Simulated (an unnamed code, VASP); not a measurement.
# One calculation of Fe, two programs

The input INCAR:

```
PREC = Accurate ; ENCUT = 600
EDIFF = 1E-6 ; ISMEAR = -1
SIGMA = 0.1 ; LREAL = F
LASPH = T ; NELM = 100
ALGO = Normal ; ISIF = 3
LWAVE = F ; LCHARG = F
GGA = CA ; IBRION = 2
NSW = 80 ; EDIFFG = -0.01
```

File KPOINTS:

```
regular mesh
0
Gamma
  15 15 15
```

File POSCAR:

```
Fe
1.0
   -1.4332500000      1.4332500000      1.4332500000
    1.4332500000     -1.4332500000      1.4332500000
    1.4332500000      1.4332500000     -1.4332500000
Fe
1
Direct
    0.0000000000      0.0000000000      0.0000000000
```

Input for the unnamed code:

```yaml
crystal:
  lattice:
    - [-1.43325, 1.43325, 1.43325]
    - [1.43325, -1.43325, 1.43325]
    - [1.43325, 1.43325, -1.43325]
  atoms:
    - { symbol: Fe, position: [0.0, 0.0, 0.0] }
hamiltonian:
  xc: lda
  pseudopotentials:
    kind: paw
    paw:
      Fe: "pseudopotentials/Fe.paw"
basis:
  ecutwfc: 420
  fft_grid_basis: typed
kpoints:
  mp_grid: { grid: [15, 15, 15], shift: [0, 0, 0] }
magnetization:
  spin_polarized: false
scf:
  occupations: { method: fermi_dirac, width: 0.1 }
relax:
  max_steps: 60
  f_tol: 0.01
  cell: {}
```

Alike in both runs: task relaxation of cell and atoms; functional LDA; k mesh 15 × 15 × 15; occupations fermi-dirac, width 0.1 eV; no spin polarisation.

|  | VASP | unnamed code |
| --- | --- | --- |
| version | VASP 6.6.1 | unnamed code |
| potentials or method | VASP PAW LDA potentials, release 64 (Fe), cutoff 600 eV | plane waves (420 eV) with PAW, scalar-relativistic |
| valence electrons in the cell | 8 | 16 |

```tsv
	VASP	unnamed code	unnamed code less VASP
relaxed volume (Å³/atom)	9.82	9.84	+0.015
relaxed cell length with the largest relative difference (Å)	2.337	2.338	+0.0012
```

The unnamed code warns that its potentials were made for another functional, while VASP's fit it. LDA's correlation is that of Perdew and Zunger in VASP and of Perdew and Wang (1992) in the unnamed code. VASP's potentials hold 8 valence electrons a cell and the unnamed code's 16, so a difference there can come from the potentials and not from the codes.

Noted on VASP's run: the volume moved by over 15 %.
